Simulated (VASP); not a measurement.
Runs of VASP 6.6.1 on TiTe2. The structure is that of space group P-3m1 (No. 164), or close to it. The cells are those of the table. 

```tsv
cell	gap on the mesh (eV)	pressure (GPa)	largest force (eV/Å)
a = 3.709, b = 3.709, c = 6.380 Å, angles 90.0, 90.0, 120.0°, 3 atoms	none	5.0	0.55
a = 3.843, b = 3.843, c = 6.612 Å, angles 90.0, 90.0, 120.0°, 3 atoms	none	(b)	0.35
a = 3.777, b = 3.777, c = 6.498 Å, angles 90.0, 90.0, 120.0°, 3 atoms	none	1.0	0.06
a = 3.810, b = 3.810, c = 6.555 Å, angles 90.0, 90.0, 120.0°, 3 atoms	none	(a)	0.16
a = 3.875, b = 3.875, c = 6.667 Å, angles 90.0, 90.0, 120.0°, 3 atoms	none	-3.2	0.53
```

Alike in all rows: task single point; level PBE; potentials or basis VASP PAW PBE potentials, release 64 (Ti_sv, Te); no spin polarisation; k mesh 8 × 8 × 4; cutoff (eV) 500; smearing fermi-dirac 0.2 eV.

Task: Fill in the values left out.

Result: (a) -0.6; (b) -2.0.

Caveats: spin-orbit coupling is left out, which moves the levels of the heavy elements; this functional lacks dispersion, which binds layers or chains, so the pressure and a relaxed spacing across them are unreliable; the cell stands under pressure (at least some runs); the cell stands under tension (at least some runs).

A k mesh can miss the band edges, and the runs leave out spin-orbit coupling on Te.

A gap of «none» marks levels without a gap at the run's occupations.

Run times: 5 timed runs behind this (PBE single point; inputs of 3 atoms) took 29 to 64 s of wall time each (median 59 s), on one MPI rank of Intel Xeon (Emerald Rapids) or Intel Xeon 8481C. Launch command: `mpirun -np 1 vasp_std > vasp.out`. The hosts were shared, so the times are rough.
